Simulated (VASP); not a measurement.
Crystal: AlFe3B.

```
Al Fe B
1.0
     3.57522    0.00000    0.00000
     0.00000    3.57522    0.00000
     0.00000    0.00000    4.79282
Al Fe B
1 3 1
Direct
  0.50000 0.50000 0.44247
  0.50000 0.50000 0.97078
  0.50000 0.00000 0.18608
  0.00000 0.50000 0.18608
  0.00000 0.00000 0.04831
```

The cell was generated, and may not be a known phase.

* Program: VASP 6.6.1
* Task: relaxation of cell and atoms
* Functional: PBE
* Potentials or basis: VASP PAW PBE potentials, release 64 (Al, Fe, B)
* Cutoff: 600 eV
* k mesh: 6 × 6 × 4
* Occupations: gaussian, width 0.1 eV
* Spin: collinear spin, ferromagnetic start
* Starting moments: [0.0, 4.0, 4.0, 4.0, 0.0] μB

At the start: pressure 50.3 GPa; volume 12.25 Å³/atom.

Question: How do energy, volume and symmetry change on relaxing?

Answer: Over 32 steps the energy falls by 771.1 meV/atom and the volume is 13.00 Å³/atom (+6.1 %); space group P4mm (No. 99, to 0.1 Å) before and after; moment 5.66 μB per cell.

The path:
| step | energy change (eV) | largest force (eV/Å) | pressure (GPa) | volume (Å³) |
| --- | --- | --- | --- | --- |
| 1 | 0.0000 | 8.0753 | 50.31 | 61.26 |
| 2 | 0.8037 | 4.9602 | -14.99 | 102.09 |
| 3 | -2.6219 | 1.0829 | -3.79 | 75.63 |
| 4 | -2.6642 | 0.9431 | -1.40 | 74.22 |
| 5 | -2.6733 | 0.8278 | 0.72 | 73.16 |
| 6 | -2.6731 | 0.8560 | 0.20 | 73.41 |
| 7 | -2.8645 | 0.4402 | -0.08 | 74.46 |
| 8 | -2.9313 | 0.6882 | 0.42 | 75.58 |
| 9 | -2.9322 | 0.6423 | 0.33 | 75.48 |
| 10 | -2.9697 | 0.2362 | -1.10 | 76.10 |
| 11 | -2.9862 | 0.0962 | -1.94 | 76.75 |
| 12 | -2.9632 | 0.6112 | -3.79 | 77.99 |
| 13 | -2.9886 | 0.1114 | -2.17 | 76.98 |
| 14 | -3.0143 | 0.4126 | -0.02 | 75.46 |
| 15 | -3.0164 | 0.5197 | 0.73 | 74.93 |
| 16 | -3.0405 | 0.5479 | 0.73 | 74.43 |
| 17 | -3.0690 | 0.6997 | 0.89 | 73.60 |
| 18 | -3.2409 | 1.5836 | 0.99 | 71.77 |
| 19 | -3.5857 | 1.5167 | 0.59 | 67.46 |
| 20 | -3.5743 | 1.7562 | 0.25 | 68.61 |
| 21 | -3.5925 | 1.6377 | 0.19 | 67.96 |
| 22 | -3.6061 | 1.4420 | -0.09 | 67.74 |
| 23 | -3.6086 | 1.3259 | -0.19 | 67.62 |
| 24 | -3.6273 | 1.2595 | -0.37 | 67.59 |
| 25 | -3.6781 | 1.0622 | -0.87 | 67.50 |
| 26 | -3.7557 | 0.6878 | -1.73 | 67.32 |
| 27 | -3.8226 | 0.3706 | -2.96 | 66.92 |
| 28 | -3.8434 | 0.3570 | -0.82 | 65.73 |
| 29 | -3.8466 | 0.3466 | 0.58 | 65.08 |
| 30 | -3.8514 | 0.2149 | 0.40 | 65.03 |
| 31 | -3.8550 | 0.0712 | 0.18 | 64.92 |
| 32 | -3.8553 | 0.0313 | -0.15 | 65.02 |

Final structure:
```
CELL_PARAMETERS angstrom
3.18313 0.00000 0.00000
0.00000 3.18313 0.00000
0.00000 0.00000 6.41737
ATOMIC_POSITIONS crystal
Al 0.50000 0.50000 0.52631
Fe 0.50000 0.50000 0.90458
Fe 0.50000 0.00000 0.21254
Fe 0.00000 0.50000 0.21254
B 0.00000 0.00000 0.97773
```

Caveat: a cell axis changed by over 15 % at a fixed basis, so the end point is rough.

The PBE cell relaxation behind this (5 atoms in its input) took 50 min (wall time) on one MPI rank of Intel Xeon 6975P-C (Granite Rapids). The command was `mpirun -np 1 vasp_std > vasp.out`. The host was shared with other jobs, which can slow a run.
